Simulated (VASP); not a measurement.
SnPb2S3: single point with PBE

The system is SnPb2S3.

```
Sn Pb S
1.0
     4.23630   -0.00420    0.00547
     0.00765    7.23088    7.26815
     0.02006   -5.22129    5.26224
Sn Pb S
2 4 6
Direct
  0.02808 0.32560 0.07214
  0.02982 0.99550 0.40159
  0.50963 0.66482 0.25522
  0.51217 0.00118 0.91852
  0.51181 0.33305 0.58593
  0.00940 0.66324 0.74401
  0.47192 0.83475 0.56442
  0.47100 0.16339 0.23348
  0.47279 0.49345 0.90585
  0.99597 0.17618 0.77515
  0.99284 0.50598 0.43576
  0.99456 0.84286 0.10792
```

```yaml
Program: VASP 6.6.1
Task: single point
Functional: PBE
Potentials_or_basis: VASP PAW PBE potentials, release 64 (Sn_d, Pb_d, S)
Cutoff: 500 eV
k_mesh: 4 × 2 × 2
Occupations: gaussian, width 0.1 eV
Spin: no spin polarisation
```

```
Pressure               : 0.0 GPa
Largest force          : 0.015 eV/Å
Band gap on the k mesh : 0.59 eV (least direct gap 0.60 eV)
```

Forces in eV/Å, atoms in the order of the input:
```
Sn  -0.007  0.006 -0.001
Sn  -0.005 -0.012 -0.006
Pb   0.005 -0.014  0.004
Pb   0.003  0.003  0.004
Pb   0.000  0.007  0.013
Pb   0.011  0.003 -0.005
S   -0.005  0.004  0.006
S    0.007 -0.005 -0.001
S   -0.007 -0.002 -0.002
S    0.002 -0.002 -0.007
S    0.000  0.004  0.000
S   -0.003  0.008 -0.005
```

Stress tensor (GPa, compression positive):
```
 0.01  0.00 -0.01
 0.00 -0.04  0.08
-0.01  0.08 -0.01
```

Levels at points of the mesh, in eV from the valence-band top:
```
           k point  band 56  band 57  band 58  band 59  band 60  band 61  band 62  band 63  band 64  band 65
(0.00, 0.00, 0.00)    -1.94    -1.34    -1.28    -0.80    -0.61     1.28     1.38     1.72     1.85     2.34
(0.50, 0.00, 0.00)    -1.86    -1.83    -1.59    -0.97    -0.47     1.31     1.37     2.27     2.46     2.48
(0.00, 0.50, 0.00)    -1.84    -1.58    -1.48    -0.57    -0.01     0.59     0.68     1.93     1.96     2.01
(0.50, 0.50, 0.00)    -1.61    -1.46    -1.17    -1.04    -0.96     1.93     2.07     2.10     2.13     2.15
(0.00, 0.00, 0.50)    -1.97    -1.09    -0.97    -0.90    -0.53     1.29     1.40     1.88     2.00     2.30
(0.50, 0.00, 0.50)    -2.32    -1.60    -1.52    -1.24    -0.86     1.53     1.61     1.71     1.75     2.76
(0.00, 0.50, 0.50)    -1.73    -1.61    -1.17    -0.77    -0.71     1.47     1.54     1.66     2.30     2.35
(0.50, 0.50, 0.50)    -2.01    -1.87    -1.85    -0.63     0.00     0.67     0.75     1.89     1.99     2.02
```

Wall time 8.9 min on 1 thread of Intel Xeon 8259CL, on a shared host, peak memory 0.48 GiB.

Caveat: the k points lie up to 0.42 Å⁻¹ apart; spin-orbit coupling is left out, which moves the levels of the heavy elements. A k mesh can miss the band edges.
